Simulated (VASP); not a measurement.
# Ba (Fm-3m) in VASP: notebook

The runs below take Ba through single point, relaxation of cell and atoms, with r2SCAN.

Program: VASP 6.6.1. These are calculated values, not measurements. Logs are shortened: lines on timing, memory, paths and dates and some standing lists are left out, and cuts for length are marked.

## (1) The cell of the first run

The structure is cubic, space group Fm-3m (No. 225). The conventional cell has a = 6.465 Å, b = 6.465 Å, c = 6.465 Å, α = 90.00°, β = 90.00°, γ = 90.00°.

This isn't the form of Ba at room conditions, which is bcc.

## (2) Single point, r2SCAN

File POSCAR:

```
Ba
1.0
    0.0000000000      3.2326650000      3.2326650000
    3.2326650000      0.0000000000      3.2326650000
    3.2326650000      3.2326650000      0.0000000000
Ba
1
Direct
    0.0000000000      0.0000000000      0.0000000000
```

File INCAR.step1:

```
PREC = Accurate
ENCUT = 520
ISMEAR = -1
SIGMA = 0.1
LREAL = F
LASPH = T
NELM = 80
NBANDS = 11
GGA = PE
ALGO = Normal
EDIFF = 1E-4
LWAVE = T
LCHARG = F
```

File INCAR.step2:

```
PREC = Accurate
ENCUT = 520
EDIFF = 1E-6
ISMEAR = -1
SIGMA = 0.1
LREAL = F
LASPH = T
NELM = 80
ALGO = Normal
ISIF = 2
LWAVE = F
LCHARG = T
METAGGA = R2SCAN
LMIXTAU = T
LELF = T
LVHAR = T
NBANDS = 11
ISTART = 1
```

File KPOINTS:

```
Automatic mesh
0
Gamma
  7 7 7
```

Potentials or basis: VASP PAW PBE potentials, release 64 (Ba_sv).

The run is started by

```
$ cat potpaw_PBE.64/Ba_sv/POTCAR > POTCAR
$ cp INCAR.step1 INCAR
$ mpirun -np 1 vasp_std > vasp.out
$ cp INCAR.step2 INCAR
$ mpirun -np 1 vasp_std > vasp.out
```

OUTCAR:

```text
PREC = Accurate
   ENCUT = 520
   EDIFF = 1E-6
   ISMEAR = -1
   LREAL = F
   LASPH = T
   NELM = 80
   ISIF = 2
   METAGGA = R2SCAN
   ISTART = 1

 ion  position               nearest neighbor table
   1  0.000  0.000  0.000-

  LATTYP: Found a face centered cubic cell.
 ALAT       =     6.4653300000

  Lattice vectors:

 A1 = (   0.0000000000,   3.2326650000,   3.2326650000)
 A2 = (   3.2326650000,   0.0000000000,   3.2326650000)
 A3 = (   3.2326650000,   3.2326650000,   0.0000000000)

Analysis of symmetry for initial positions (statically):
=====================================================================
 Subroutine PRICEL returns:
 Original cell was already a primitive cell.

 Routine SETGRP: Setting up the symmetry group for a
 face centered cubic supercell.

 Subroutine GETGRP returns: Found 48 space group operations
 (whereof 48 operations were pure point group operations)
 out of a pool of 48 trial point group operations.

The static configuration has the point symmetry O_h .

Analysis of symmetry for dynamics (positions and initial velocities):
=====================================================================
 Subroutine PRICEL returns:
 Original cell was already a primitive cell.

 Routine SETGRP: Setting up the symmetry group for a
 face centered cubic supercell.

 Subroutine GETGRP returns: Found 48 space group operations
 (whereof 48 operations were pure point group operations)
 out of a pool of 48 trial point group operations.

The dynamic configuration has the point symmetry O_h .

 Subroutine INISYM returns: Found 48 space group operations
 (whereof 48 operations are pure point group operations),
 and found     1 'primitive' translations

----------------------------------------------------------------------------------------

                                     Primitive cell

  volume of cell :      67.5635

  direct lattice vectors                    reciprocal lattice vectors
     0.000000000  3.232665000  3.232665000    -0.154671146  0.154671146  0.154671146
     3.232665000  0.000000000  3.232665000     0.154671146 -0.154671146  0.154671146
     3.232665000  3.232665000  0.000000000     0.154671146  0.154671146 -0.154671146

  length of vectors
     4.571678686  4.571678686  4.571678686     0.267898283  0.267898283  0.267898283

  position of ions in fractional coordinates (direct lattice)
     0.000000000  0.000000000  0.000000000
[... 75 lines left out ...]
   IBRION =     -1    ionic relax: 0-MD 1-quasi-New 2-CG
   NFREE  =      0    steps in history (QN), initial steepest desc. (CG)
   ISIF   =      2    stress and relaxation
   ISYM   =      2    0-nonsym 1-usesym 2-fastsym
   POTIM  = 0.5000    time-step for ionic-motion
   TEBEG  =    0.0;   TEEND  =   0.0 temperature during run
   PSTRESS=    0.0 pullay stress
   NELECT =      10.0000    total number of electrons
   NUPDOWN=      -1.0000    fix difference up-down
   EMIN   =  10.00;   EMAX   =-10.00  energy-range for DOS
   EFERMI =   0.00;   METHOD = LEGACY
   ISMEAR =    -1;   SIGMA  =   0.10  broadening in eV -4-tet -1-fermi 0-gaus
   EFERMI_NEDOS =   21; number of points for ismear=-14 and -15
   IALGO  =     38    algorithm
   IMIX   =      4    mixing-type and parameters
     AMIX     =   0.40;   BMIX     =  1.00
     AMIX_MAG =   1.60;   BMIX_MAG =  1.00
  volume/ion in A,a.u.               =      67.56       455.94
  Fermi-wavevector in a.u.,A,eV,Ry     =   0.865973  1.636451 10.203124  0.749908
  Thomas-Fermi vector in A             =   1.984294
   LORBIT       =      0    0 simple, 1 ext, 2 COOP (PROOUT), +10 PAW based schemes
   METAGGA = R2SCAN    functional components
   LHFCALC =     F    Hartree Fock is set to
   AEXX    =    0.0000 exact exchange contribution
   IVDW    =     0    specifies the selected vdW correction
   LEPSILON=     F    determine dielectric tensor
   LRPA    =     F    only Hartree local field effects (RPA)
 non-spin polarized calculation
  energy-cutoff  :      520.00
  volume of cell :       67.56
 maximum number of plane-waves:      1841
 NGX is ok and might be reduce to    36

 number of electron      10.0000000 magnetization

 Free energy of the ion-electron system (eV)
  ---------------------------------------------------
  ext. energy  EPLUGINS =         0.00000000
  ---------------------------------------------------
  free energy    TOTEN  =       -26.42501659 eV

  energy without entropy =      -26.37471734  energy(sigma->0) =      -26.39986697

 E-fermi :   1.5511     XC(G=0):  -7.6011

 val. band max:        1.4837336770   @ k =  -0.2857   0.4286   0.1429
 cond. band min:       1.5579806773   @ k =   0.4286   0.4286   0.0000
 fundamental gap:      0.0742470003
 Fermi energy:         1.5510864960

 k-point     1 :       0.0000    0.0000    0.0000
  band No.  band energies     occupation
      1     -28.5274      2.00000
      2     -13.0940      2.00000
      3     -13.0940      2.00000
      4     -13.0940      2.00000
      5      -1.3615      2.00000
      6       3.5041      0.00000
      7       3.5041      0.00000
      8       3.5041      0.00000
      9       5.0126      0.00000
     10       5.0126      0.00000
     11       7.6140      0.00000
[... 253 lines left out ...]
 k-point    20 :      -0.2857    0.4286    0.1429
  band No.  band energies     occupation
      1     -28.4854      2.00000
      2     -13.3572      2.00000
      3     -13.3345      2.00000
      4     -13.2149      2.00000
      5       1.4837      1.32459
      6       1.9379      0.04092
      7       2.4439      0.00027
      8       4.1114      0.00000
      9       6.0446      0.00000
     10       6.4994      0.00000
     11       7.7306      0.00000

------------------------ aborting loop because EDIFF is reached ----------------------------------------

  FORCE on cell =-STRESS in cart. coord.  units (eV):
  Direction    XX          YY          ZZ          XY          YZ          ZX
  --------------------------------------------------------------------------------------
  -------------------------------------------------------------------------------------
  Total        0.0159963      0.0159963      0.0159963      0.0000000      0.0000000     -0.0000000
  in kB        0.3793301      0.3793301      0.3793301      0.0000000      0.0000000     -0.0000000
  external PRESSURE =       0.3793301 kB  Pullay stress =       0.0000000 kB

 VOLUME and BASIS-vectors are now :
 -----------------------------------------------------------------------------
  energy-cutoff  :      520.00
  volume of cell :       67.56
      direct lattice vectors                 reciprocal lattice vectors
     0.000000000  3.232665000  3.232665000    -0.154671146  0.154671146  0.154671146
     3.232665000  0.000000000  3.232665000     0.154671146 -0.154671146  0.154671146
     3.232665000  3.232665000  0.000000000     0.154671146  0.154671146 -0.154671146

 POSITION                                       TOTAL-FORCE (eV/Angst)
 -----------------------------------------------------------------------------------
      0.00000      0.00000      0.00000        -0.000000      0.000000      0.000000
 -----------------------------------------------------------------------------------
    total drift:                               -0.000000      0.000000      0.000000

  FREE ENERGIE OF THE ION-ELECTRON SYSTEM (eV)
  ---------------------------------------------------
  free  energy   TOTEN  =       -26.4250165896 eV

  energy  without entropy=      -26.3747173443  energy(sigma->0) =      -26.39986697
```

OUTCAR.step1:

```text
PREC = Accurate
   ENCUT = 520
   ISMEAR = -1
   LREAL = F
   LASPH = T
   NELM = 80
[... 487 lines left out ...]

 POSITION                                       TOTAL-FORCE (eV/Angst)
 -----------------------------------------------------------------------------------
      0.00000      0.00000      0.00000        -0.000000      0.000000     -0.000000
 -----------------------------------------------------------------------------------
    total drift:                               -0.000000      0.000000      0.000000

  FREE ENERGIE OF THE ION-ELECTRON SYSTEM (eV)
  ---------------------------------------------------
  free  energy   TOTEN  =        -1.9150996051 eV

  energy  without entropy=       -1.8594467716  energy(sigma->0) =       -1.88727319
```

OSZICAR.step1:

```text
N       E                     dE             d eps       ncg     rms          rms(c)
DAV:   1     0.571264843264E+02    0.57126E+02   -0.40359E+03   440   0.724E+02
DAV:   2     0.122420253488E+01   -0.55902E+02   -0.54529E+02   503   0.138E+02
DAV:   3    -0.178191421063E+01   -0.30061E+01   -0.29892E+01   552   0.326E+01
DAV:   4    -0.191311523459E+01   -0.13120E+00   -0.13068E+00   571   0.621E+00
DAV:   5    -0.191619310180E+01   -0.30779E-02   -0.30776E-02   582   0.879E-01    0.150E+00
DAV:   6    -0.191529268176E+01    0.90042E-03   -0.37327E-03   529   0.537E-01    0.890E-01
DAV:   7    -0.191503242347E+01    0.26026E-03   -0.52534E-03   494   0.823E-01    0.419E-02
DAV:   8    -0.191509960509E+01   -0.67182E-04   -0.22187E-04   559   0.113E-01
   1 F= -.19150996E+01 E0= -.18872732E+01  d E =-.556528E-01
```

Wall time 60 s (1 thread of Intel Xeon Platinum 8259CL at 2.50GHz (Skylake/Cascade Lake), shared host); peak memory 0.22 GiB.

What came out:

- Free energy: -26.4250 eV
- Pressure: 0.0 GPa

Caveat: the PAW data sets were made with another functional, which shifts forces and pressure a little; spin-orbit coupling is left out, which moves the levels of the heavy elements.

## (3) Relaxation of cell and atoms, r2SCAN

POSCAR is that of step 2.

File INCAR.step1:

```
PREC     = Accurate       # precision mode
ENCUT    = 600            # plane-wave cutoff, eV
ISMEAR   = -1             # smearing method
SIGMA    = 0.1            # smearing width, eV
LREAL    = False          # projectors in reciprocal space
LASPH    = True           # aspherical terms in the spheres
NELM     = 80             # most SCF steps
GGA      = PE             # functional
ALGO     = Normal         # electronic algorithm
EDIFF    = 1E-4           # SCF threshold, eV
LWAVE    = True           # write WAVECAR
LCHARG   = False          # write CHGCAR
```

File INCAR.step2:

```
PREC     = Accurate       # precision mode
ENCUT    = 600            # plane-wave cutoff, eV
EDIFF    = 1E-6           # SCF threshold, eV
ISMEAR   = -1             # smearing method
SIGMA    = 0.1            # smearing width, eV
LREAL    = False          # projectors in reciprocal space
LASPH    = True           # aspherical terms in the spheres
NELM     = 80             # most SCF steps
ALGO     = Normal         # electronic algorithm
ISIF     = 3              # what is computed and relaxed
LWAVE    = False          # write WAVECAR
LCHARG   = False          # write CHGCAR
METAGGA  = R2SCAN         # meta-GGA
LMIXTAU  = True         
IBRION   = 2              # ionic algorithm
NSW      = 80             # ionic steps
EDIFFG   = -0.01          # ionic threshold
ISTART   = 1
```

KPOINTS is that of step 2.

Potentials or basis: VASP PAW PBE potentials, release 64 (Ba_sv).

The run is started by

```
$ cat potpaw_PBE.64/Ba_sv/POTCAR > POTCAR
$ cp INCAR.step1 INCAR
$ mpirun -np 1 vasp_std > vasp.out
$ cp INCAR.step2 INCAR
$ mpirun -np 1 vasp_std > vasp.out
```

Run time: 1.9 min. Hardware: 1 thread of Intel Xeon Platinum 8259CL at 2.50GHz (Skylake/Cascade Lake), shared host; peak memory 0.26 GiB.

The run converged. Its results:

```
Free energy                           : -26.4249 eV
Relaxed volume                        : 67.72 Å³/atom
Relaxed cell                          : a = 4.575 Å, b = 4.575 Å, c = 4.575 Å, α = 60.00°, β = 60.00°, γ = 60.00°
Space group after relaxing (to 0.1 Å) : Fm-3m (No. 225)
Energy gained by relaxing             : 0.0 meV/atom
Ionic steps                           : 2
Pressure after relaxing               : 0.0 GPa
```

Final structure:
```
CELL_PARAMETERS angstrom
0.00000 3.23514 3.23514
3.23514 0.00000 3.23514
3.23514 3.23514 0.00000
ATOMIC_POSITIONS crystal
Ba 0.00000 0.00000 0.00000
```

Levels at points of the mesh, in eV from the Fermi level:
```csv
k point,band 1,band 2,band 3,band 4,band 5,band 6,band 7,band 8,band 9
"(0.00, 0.00, 0.00)",-30.08,-14.65,-14.65,-14.65,-2.91,1.95,1.95,1.95,3.45
```

Caveat: the PAW data sets were made with another functional, which shifts forces and pressure a little; spin-orbit coupling is left out, which moves the levels of the heavy elements.

[end of part 1 of 2]
